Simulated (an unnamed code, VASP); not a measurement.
# One calculation of CaB2, two programs

```xyz
3
Lattice="3.2218 0.0000 0.0000 -1.6109 2.7902 0.0000 0.0000 0.0000 4.0668" Properties=species:S:1:pos:R:3 pbc="T T T"
Ca    0.0000    0.0000    0.0000
B     0.0000    1.8601    2.0334
B     1.6109    0.9301    2.0334
```

Alike in both runs: task relaxation of cell and atoms; functional r2SCAN; k mesh 15 × 15 × 10; occupations gaussian, width 0.1 eV; no spin polarisation.

```csv
,VASP,unnamed code
version,VASP 6.6.1,unnamed code
potentials or method,"VASP PAW PBE potentials, release 64 (Ca_sv, B), cutoff 600 eV","scalar-relativistic, plane waves, PAW"
valence electrons in the cell,16,16
```

```csv
,VASP,unnamed code,unnamed code less VASP
"gap on the k mesh at the Fermi level, each at its own relaxed structure (eV)",none,none,-
relaxed volume (Å³/atom),12.24,12.18,-0.053
relaxed length of the cell vector where the two differ most in proportion (Å),4.085,4.075,-0.0104
```

VASP's potentials were made for PBE, not for r2SCAN. A gap of «none» marks a metal or a gap that the smearing closes.

Run times:

|  | VASP | unnamed code |
| --- | --- | --- |
| wall time | not given | 34 s |
| run on | 1 core | 1 thread |
| processor | Intel Xeon Platinum 8259CL (Skylake/Cascade Lake) | not recorded |
| launch command | `mpirun -np 1 vasp_std > vasp.out` | `dft run input.yaml --threads 1 --pin off --max-ram 1331MiB --backend cpu --events-out ev --progress --plain --runs-dir out` |

Each time is that of a single run on a host shared with other jobs, which can slow it. The unnamed code's time covers its whole relaxation, of 5 steps. The unnamed code was a development build.
